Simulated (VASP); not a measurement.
# C (R-3m) in VASP: notebook, part 2 of 2

VASP 6.6.1. Earlier steps stand in the parts before.

**4. Single point, PBE+D3(BJ) (strain +0.015 along x and y, -0.030 along z)**

INCAR reads:

```
SYSTEM = C
  ALGO = Normal
  EDIFF = 1E-7
  ENCUT = 520
  GGA = PE
  ISIF = 2
  ISMEAR = 0
  IVDW = 12
  LASPH = .True.
  LCHARG = .False.
  LREAL = .False.
  LWAVE = .False.
  NBANDS = 16
  NELM = 80
  PREC = Accurate
  SIGMA = 0.03
```

KPOINTS reads:

```
k-points
0
Gamma
  18 18 18
  0 0 0
```

POSCAR reads:

```
C
1.0
    1.2509260163      0.7222224722      6.7266196704
   -1.2509260163      0.7222224722      6.7266196704
    0.0000000000     -1.4444449445      6.7266196704
C
4
Direct
    0.0811523517      0.0811523517      0.0811523517
    0.9188476483      0.9188476483      0.9188476483
    0.2521616043      0.2521616043      0.2521616043
    0.7478383957      0.7478383957      0.7478383957
```

Potentials or basis: VASP PAW PBE potentials, release 64 (C).

Command:

```sh
$ cat potpaw_PBE.64/C/POTCAR > POTCAR
$ mpirun -np 1 vasp_std > vasp.out
```

OUTCAR:

```text
SYSTEM = C
   EDIFF = 1E-7
   ENCUT = 520
   GGA = PE
   ISIF = 2
   ISMEAR = 0
   IVDW = 12
   LASPH = .True.
   LREAL = .False.
   NELM = 80
   PREC = Accurate
 IVDW          = 12

 ion  position               nearest neighbor table
   1  0.081  0.081  0.081-   4 1.44   4 1.44   4 1.44
   2  0.919  0.919  0.919-   3 1.44   3 1.44   3 1.44
   3  0.252  0.252  0.252-   2 1.44   2 1.44   2 1.44
   4  0.748  0.748  0.748-   1 1.44   1 1.44   1 1.44

  LATTYP: Found a trigonal (rhomboedric) cell.
 ALAT       =     6.8799588217
 COS(alpha) =     0.9338817169

  Lattice vectors:

 A1 = (   1.2509260163,   0.7222224722,   6.7266196704)
 A2 = (  -1.2509260163,   0.7222224722,   6.7266196704)
 A3 = (   0.0000000000,  -1.4444449445,   6.7266196704)

Analysis of symmetry for initial positions (statically):
=====================================================================
 Subroutine PRICEL returns:
 Original cell was already a primitive cell.

 Routine SETGRP: Setting up the symmetry group for a
 trigonal (rhombohedral) supercell.

 Subroutine GETGRP returns: Found 12 space group operations
 (whereof 12 operations were pure point group operations)
 out of a pool of 12 trial point group operations.

The static configuration has the point symmetry D_3d.

Analysis of symmetry for dynamics (positions and initial velocities):
=====================================================================
 Subroutine PRICEL returns:
 Original cell was already a primitive cell.

 Routine SETGRP: Setting up the symmetry group for a
 trigonal (rhombohedral) supercell.

 Subroutine GETGRP returns: Found 12 space group operations
 (whereof 12 operations were pure point group operations)
 out of a pool of 12 trial point group operations.

The dynamic configuration has the point symmetry D_3d.

 Subroutine INISYM returns: Found 12 space group operations
 (whereof 12 operations are pure point group operations),
 and found     1 'primitive' translations

----------------------------------------------------------------------------------------

                                     Primitive cell

  volume of cell :      36.4629

  direct lattice vectors                    reciprocal lattice vectors
     1.250926016  0.722222472  6.726619670     0.399703894  0.230769151  0.049554360
    -1.250926016  0.722222472  6.726619670    -0.399703894  0.230769151  0.049554360
     0.000000000 -1.444444945  6.726619670     0.000000000 -0.461538302  0.049554360

  length of vectors
     6.879958822  6.879958822  6.879958822     0.464190951  0.464190951  0.464190951

  position of ions in fractional coordinates (direct lattice)
     0.081152352  0.081152352  0.081152352
     0.918847648  0.918847648  0.918847648
     0.252161604  0.252161604  0.252161604
     0.747838396  0.747838396  0.747838396

  ion indices of the primitive-cell ions
   primitive index   ion index
                 1           1
                 2           2
                 3           3
                 4           4

----------------------------------------------------------------------------------------
[... 24 lines left out ...]

 Following reciprocal coordinates:
            Coordinates               Weight
  0.000000  0.000000  0.000000      1.000000
  0.055556 -0.000000 -0.000000      6.000000
  0.111111 -0.000000 -0.000000      6.000000
  0.166667 -0.000000 -0.000000      6.000000
  0.222222  0.000000 -0.000000      6.000000
  0.277778  0.000000  0.000000      6.000000
[... 16 lines left out ...]
 -0.277778  0.055556 -0.000000     12.000000
 -0.222222  0.055556  0.000000     12.000000
 [... further k-points ...]
   k-points           NKPTS =    580   k-points in BZ     NKDIM =    580   number of bands    NBANDS=     16
   number of dos      NEDOS =    301   number of ions     NIONS =      4
   total plane-waves  NPLWV = 157464
   dimension x,y,z NGX =    54 NGY =   54 NGZ =   54
   dimension x,y,z NGXF=   108 NGYF=  108 NGZF=  108
   ions per type =               4
   NGX,Y,Z   is equivalent  to a cutoff of  13.05, 13.05, 13.05 a.u.
   NGXF,Y,Z  is equivalent  to a cutoff of  26.10, 26.10, 26.10 a.u.
 SYSTEM =  C
   PREC   = accura    normal or accurate (medium, high low for compatibility)
   ISTART =      0    job   : 0-new  1-cont  2-samecut
   ICHARG =      2    charge: 1-file 2-atom 10-const
   ISPIN  =      1    spin polarized calculation?
   LNONCOLLINEAR =      F non collinear calculations
   LSORBIT =      F    spin-orbit coupling
   LASPH  =      T    aspherical Exc in radial PAW
   ENCUT  =  520.0 eV  38.22 Ry    6.18 a.u.  12.79 12.79 12.79*2*pi/ulx,y,z
   NELM   =     80;   NELMIN=  2; NELMDL= -5     # of ELM steps
   EDIFF  = 0.1E-06   stopping-criterion for ELM
   LREAL  =      F    real-space projection
   EDIFFG = 0.1E-05   stopping-criterion for IOM
   NSW    =      0    number of steps for IOM
   IBRION =     -1    ionic relax: 0-MD 1-quasi-New 2-CG
   NFREE  =      0    steps in history (QN), initial steepest desc. (CG)
   ISIF   =      2    stress and relaxation
   ISYM   =      2    0-nonsym 1-usesym 2-fastsym
   POTIM  = 0.5000    time-step for ionic-motion
   TEBEG  =    0.0;   TEEND  =   0.0 temperature during run
   PSTRESS=    0.0 pullay stress
   NELECT =      16.0000    total number of electrons
   NUPDOWN=      -1.0000    fix difference up-down
   EMIN   =  10.00;   EMAX   =-10.00  energy-range for DOS
   EFERMI =   0.00;   METHOD = LEGACY
   ISMEAR =     0;   SIGMA  =   0.03  broadening in eV -4-tet -1-fermi 0-gaus
   EFERMI_NEDOS =   21; number of points for ismear=-14 and -15
   IALGO  =     38    algorithm
   IMIX   =      4    mixing-type and parameters
     AMIX     =   0.40;   BMIX     =  1.00
     AMIX_MAG =   1.60;   BMIX_MAG =  1.00
  volume/ion in A,a.u.               =       9.12        61.52
  Fermi-wavevector in a.u.,A,eV,Ry     =   1.244031  2.350878 21.056559  1.547613
  Thomas-Fermi vector in A             =   2.378316
   LORBIT       =      0    0 simple, 1 ext, 2 COOP (PROOUT), +10 PAW based schemes
   GGA     = PE    functional components
   LHFCALC =     F    Hartree Fock is set to
   AEXX    =    0.0000 exact exchange contribution
   IVDW    =    12    specifies the selected vdW correction
   LEPSILON=     F    determine dielectric tensor
   LRPA    =     F    only Hartree local field effects (RPA)
 non-spin polarized calculation
 Gauss-broadening in eV      SIGMA  =   0.03
  energy-cutoff  :      520.00
  volume of cell :       36.46
 maximum number of plane-waves:       997
 NGX is ok and might be reduce to    54

 number of electron      16.0000000 magnetization

 Free energy of the ion-electron system (eV)
  ---------------------------------------------------
  ext. energy  EPLUGINS =         0.00000000
  ---------------------------------------------------
  free energy    TOTEN  =       -36.77341269 eV

  energy without entropy =      -36.77341269  energy(sigma->0) =      -36.77341269

 E-fermi :   4.3979     XC(G=0): -10.2059

 val. band max:        4.2426170802   @ k =  -0.3333   0.3333   0.0000
 cond. band min:       4.5477270714   @ k =  -0.3333   0.3333   0.0000
 fundamental gap:      0.3051099912
 Fermi energy:         4.3979104513

 k-point     1 :       0.0000    0.0000    0.0000
  band No.  band energies     occupation
      1     -14.9025      2.00000
      2     -14.5949      2.00000
      3      -3.8314      2.00000
      4      -1.8381      2.00000
      5       1.3766      2.00000
      6       1.3766      2.00000
[... 433 lines left out ...]
      3      -2.9685      2.00000
      4      -2.9025      2.00000
      5      -2.0404      2.00000
      6      -0.7737      2.00000
[... 8 lines left out ...]
     15      16.7094      0.00000
     16      16.8377      0.00000

 [... further k-points ...]

------------------------ aborting loop because EDIFF is reached ----------------------------------------

 Edisp (eV)   -0.61801

 E8    (eV) :    -0.1751

  FORCE on cell =-STRESS in cart. coord.  units (eV):
  Direction    XX          YY          ZZ          XY          YZ          ZX
  --------------------------------------------------------------------------------------
  -------------------------------------------------------------------------------------
  Total      -4.01404    -4.01404     0.27816     0.00000    -0.00000     0.00000
  in kB    -176.37665  -176.37665    12.22217     0.00000    -0.00000     0.00000
  external pressure =     -113.51 kB  Pullay stress =        0.00 kB

 VOLUME and BASIS-vectors are now :
 -----------------------------------------------------------------------------
  energy-cutoff  :      520.00
  volume of cell :       36.46
      direct lattice vectors                 reciprocal lattice vectors
     1.250926016  0.722222472  6.726619670     0.399703894  0.230769151  0.049554360
    -1.250926016  0.722222472  6.726619670    -0.399703894  0.230769151  0.049554360
     0.000000000 -1.444444945  6.726619670     0.000000000 -0.461538302  0.049554360

 POSITION                                       TOTAL-FORCE (eV/Angst)
 -----------------------------------------------------------------------------------
      0.00000     -0.00000      1.63764         0.000000      0.000000     -0.004859
      0.00000     -0.00000     18.54222         0.000000     -0.000000      0.004859
      0.00000     -0.00000      5.08859         0.000000      0.000000     -0.003419
      0.00000     -0.00000     15.09127         0.000000     -0.000000      0.003419
 -----------------------------------------------------------------------------------
    total drift:                               -0.000000     -0.000000      0.000000

  FREE ENERGIE OF THE ION-ELECTRON SYSTEM (eV)
  ---------------------------------------------------
  free  energy   TOTEN  =       -37.3914247413 eV

  energy  without entropy=      -37.3914247413  energy(sigma->0) =      -37.39142474
```

stdout:

```text
POSCAR found type information on POSCAR C
 POSCAR found :  1 types and       4 ions
 scaLAPACK will be used
 LDA part: xc-table for (Slater+PW92), standard interpolation
 POSCAR, INCAR and KPOINTS ok, starting setup
 FFT: planning ... GRIDC
 FFT: planning ... GRID_SOFT
 FFT: planning ... GRID
 WAVECAR not read
 entering main loop
```

Wall time 66 min (1 thread of Intel Xeon 8259CL, shared host); peak memory 0.54 GiB.

Results:

| Property | Result |
| --- | --- |
| Free energy | -37.3914 eV |
| Pressure | -11.4 GPa |
| Largest force | 0.005 eV/Å |
| Dispersion energy per atom | -0.155 eV |

Forces on the atoms (eV/Å):
```
C    0.000  0.000 -0.005
C    0.000  0.000  0.005
C    0.000  0.000 -0.003
C    0.000  0.000  0.003
```

Caveat: the cell differs from its parent crystal (strain +0.015 along x and y, -0.030 along z); the stress differs along the axes, from -18 to 1 GPa.

**5. Single point, PBE+D3(BJ) (strain +0.000 along x and y, +0.030 along z)**

INCAR reads:

```
SYSTEM = C
ALGO = Normal
EDIFF = 1E-6
ENCUT = 520
GGA = PE
ISIF = 2
ISMEAR = 0
IVDW = 12
LASPH = .TRUE.
LCHARG = .FALSE.
LREAL = .FALSE.
LWAVE = .FALSE.
NBANDS = 16
NELM = 80
PREC = Accurate
SIGMA = 0.03
```

KPOINTS reads:

```
k-points
0
G
  18 18 18
  0 0 0
```

POSCAR reads:

```
C
1.0
    1.2324394249      0.7115492337      7.1426992376
   -1.2324394249      0.7115492337      7.1426992376
    0.0000000000     -1.4230984675      7.1426992376
C
4
Direct
    0.0811523517      0.0811523517      0.0811523517
    0.9188476483      0.9188476483      0.9188476483
    0.2521616043      0.2521616043      0.2521616043
    0.7478383957      0.7478383957      0.7478383957
```

Command:

```sh
$ cat potpaw_PBE.64/C/POTCAR > POTCAR
$ mpirun -np 1 vasp_std > vasp.out
```

Wall time 16 min (1 thread of Intel Xeon 6975P-C (Granite Rapids), shared host); peak memory 0.55 GiB.

It converged, with:

| Item | Value |
| --- | --- |
| Free energy | -37.4502 eV |
| Pressure | 0.2 GPa |
| Dispersion energy per atom | -0.145 eV |

Forces in eV/Å, atoms in the order of the input:
```
C    0.000  0.000  0.002
C    0.000  0.000 -0.002
C    0.000  0.000  0.002
C    0.000  0.000 -0.002
```

Stress tensor (GPa, compression positive):
```
 0.75  0.00  0.00
 0.00  0.75  0.00
 0.00  0.00 -0.89
```

Caveat: the cell differs from its parent crystal (strain +0.000 along x and y, +0.030 along z).

**6. Single point, PBE+D3(BJ) (strain +0.015 along x and y, +0.000 along z)**

INCAR reads:

```
SYSTEM = C
ALGO     = Normal         ! electronic algorithm
EDIFF    = 1E-6           ! SCF threshold, eV
ENCUT    = 520            ! plane-wave cutoff, eV
GGA      = PE             ! functional
ISIF     = 2              ! what is computed and relaxed
ISMEAR   = 0              ! smearing method
IVDW     = 12             ! dispersion correction
LASPH    = .True.         ! aspherical terms in the spheres
LCHARG   = .False.        ! write CHGCAR
LREAL    = .False.        ! projectors in reciprocal space
LWAVE    = .False.        ! write WAVECAR
NBANDS   = 16             ! bands
NELM     = 80             ! most SCF steps
PREC     = Accurate       ! precision mode
SIGMA    = 0.03           ! smearing width, eV
```

KPOINTS reads:

```
k-points
0
Gamma
  18 18 18
  0 0 0
```

POSCAR reads:

```
C
1.0
    1.2509260163      0.7222224722      6.9346594540
   -1.2509260163      0.7222224722      6.9346594540
    0.0000000000     -1.4444449445      6.9346594540
C
4
Direct
    0.0811523517      0.0811523517      0.0811523517
    0.9188476483      0.9188476483      0.9188476483
    0.2521616043      0.2521616043      0.2521616043
    0.7478383957      0.7478383957      0.7478383957
```

Potentials or basis: VASP PAW PBE potentials, release 64 (C).

Command:

```sh
$ cat potpaw_PBE.64/C/POTCAR > POTCAR
$ mpirun -np 1 vasp_std > vasp.out
```

It took 16 min on 1 thread of Intel Xeon 6975P-C (Granite Rapids), shared host; peak memory 0.54 GiB.

The run converged. Its results:

- Free energy: -37.3962 eV
- Pressure: -11.3 GPa
- Dispersion energy per atom: -0.149 eV

Stress tensor (GPa, compression positive):
```
-16.95   0.00   0.00
  0.00 -16.95   0.00
  0.00   0.00   0.02
```

Caveat: the cell differs from its parent crystal (strain +0.015 along x and y, +0.000 along z); the stress differs along the axes, from -17 to 0 GPa.

**7. Single point, PBE+D3(BJ) (strain +0.030 along x and y, -0.015 along z)**

INCAR reads:

```
PREC = Accurate ; ENCUT = 520
EDIFF = 1E-7 ; ISMEAR = 0
SIGMA = 0.03 ; LREAL = False
LASPH = True ; NELM = 100
ALGO = Normal ; ISIF = 2
LWAVE = False ; LCHARG = False
GGA = PE ; IVDW = 12
NBANDS = 16
```

KPOINTS reads:

```
Automatic mesh
0
Gamma
  18 18 18
```

POSCAR reads:

```
C
1.0
    1.2694126077      0.7328957107      6.8306395622
   -1.2694126077      0.7328957107      6.8306395622
    0.0000000000     -1.4657914215      6.8306395622
C
4
Direct
    0.0811523517      0.0811523517      0.0811523517
    0.9188476483      0.9188476483      0.9188476483
    0.2521616043      0.2521616043      0.2521616043
    0.7478383957      0.7478383957      0.7478383957
```

Command:

```sh
$ cat potpaw_PBE.64/C/POTCAR > POTCAR
$ mpirun -np 1 vasp_std > vasp.out
```

Run time: 21 min. Hardware: 1 thread of Intel Xeon 6975P-C (Granite Rapids), shared host; peak memory 0.55 GiB.

It converged, with:

| Quantity | Value |
| --- | --- |
| Free energy | -37.2231 eV |
| Pressure | -21.4 GPa |
| Largest force | 0.005 eV/Å |
| Dispersion energy per atom | -0.149 eV |

Forces on the atoms (eV/Å):
```
C    0.000  0.000 -0.005
C    0.000  0.000  0.005
C    0.000  0.000 -0.002
C    0.000  0.000  0.002
```

Stress tensor (GPa, compression positive):
```
-32.44   0.00   0.00
  0.00 -32.44   0.00
  0.00   0.00   0.72
```

Caveat: the cell differs from its parent crystal (strain +0.030 along x and y, -0.015 along z); the stress differs along the axes, from -32 to 1 GPa.

**8. Overview**

```tsv
cell	pressure (GPa)
a = 7.177 Å, angles 19.5°, 4 atoms	13.9
a = 7.279 Å, angles 19.2°, 4 atoms	13.6
a = 6.880 Å, angles 21.0°, 4 atoms	-11.4
a = 7.283 Å, angles 19.5°, 4 atoms	0.2
a = 7.083 Å, angles 20.3°, 4 atoms	-11.3
a = 6.986 Å, angles 20.9°, 4 atoms	-21.4
```

Alike in all rows: task single point; level PBE+D3(BJ); potentials or basis VASP PAW PBE potentials, release 64 (C); no spin polarisation; k mesh 18 × 18 × 18; cutoff (eV) 520; smearing gaussian 0.03 eV.

Caveats: the stress differs along the axes, from -1 to 21 GPa (at least some runs); the stress differs along the axes, from -18 to 1 GPa (at least some runs); the stress differs along the axes, from -17 to 0 GPa (at least some runs); the stress differs along the axes, from -32 to 1 GPa (at least some runs).

Total energies depend on the potentials used, so only differences within one code and one set of settings carry meaning.
